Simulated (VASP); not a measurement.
Write the native input for VASP 6.6.1 that does the following.

```yaml
Task: single point
Functional: PBE
Dispersion: D3(BJ)
Potentials_or_basis: VASP PAW PBE potentials, release 64 (Zn, O)
Cutoff: 520 eV
k_mesh: 9 × 9 × 1
Occupations: gaussian, width 0.05 eV
Spin: no spin polarisation
Dipole_correction: yes
Further_INCAR_settings: ALGO = Normal; EDIFF = 1e-06; NBANDS = 26; NELMDL = -8
```

The structure of ZnO lies in POSCAR:

```
ZnO
1.0
    3.2718507611      0.0000000000      0.0000000000
   -1.6359253806      2.8335058765      0.0000000000
    0.0000000000      0.0000000000     17.5000000000
Zn O
2 2
Direct
    0.3333333333      0.6666666667      0.2571428571
    1.0000000000      0.0000000000      0.5257142857
    0.6666666667      0.3333333333      0.2571428571
    1.3333333333     -0.3333333333      0.5257142857
```

The input as run:

INCAR

```
PREC = Accurate ; ENCUT = 520
EDIFF = 1E-6 ; ISMEAR = 0
SIGMA = 0.05 ; LREAL = False
LASPH = True ; NELM = 120
ALGO = Normal ; ISIF = 2
LWAVE = False ; LCHARG = True
LDIPOL = True ; IDIPOL = 3
DIPOL = 0.5 0.5 0.391 ; GGA = PE
IVDW = 12 ; LELF = True
LVHAR = True ; LVACPOTAV = True
NBANDS = 26 ; GGA_COMPAT = False
NELMDL = -8
```

KPOINTS

```
Automatic mesh
0
Gamma
  9 9 1
```

Potentials or basis: VASP PAW PBE potentials, release 64 (Zn, O).

Command:

```bash
$ cat potpaw_PBE.64/Zn/POTCAR potpaw_PBE.64/O/POTCAR > POTCAR
$ mpirun -np 1 vasp_std > vasp.out
```

Results of the run:

| Property | Result |
| --- | --- |
| Largest force | 0.048 eV/Å |
| Band gap on the k mesh | 1.42 eV, direct |
| Dispersion energy per atom | -0.097 eV |

Run time: 70 s on 1 thread of Intel(R) Xeon(R) Platinum 8259CL CPU @ 2.50GHz (Skylake/Cascade Lake), with other jobs on the host, peak memory 0.28 GiB.
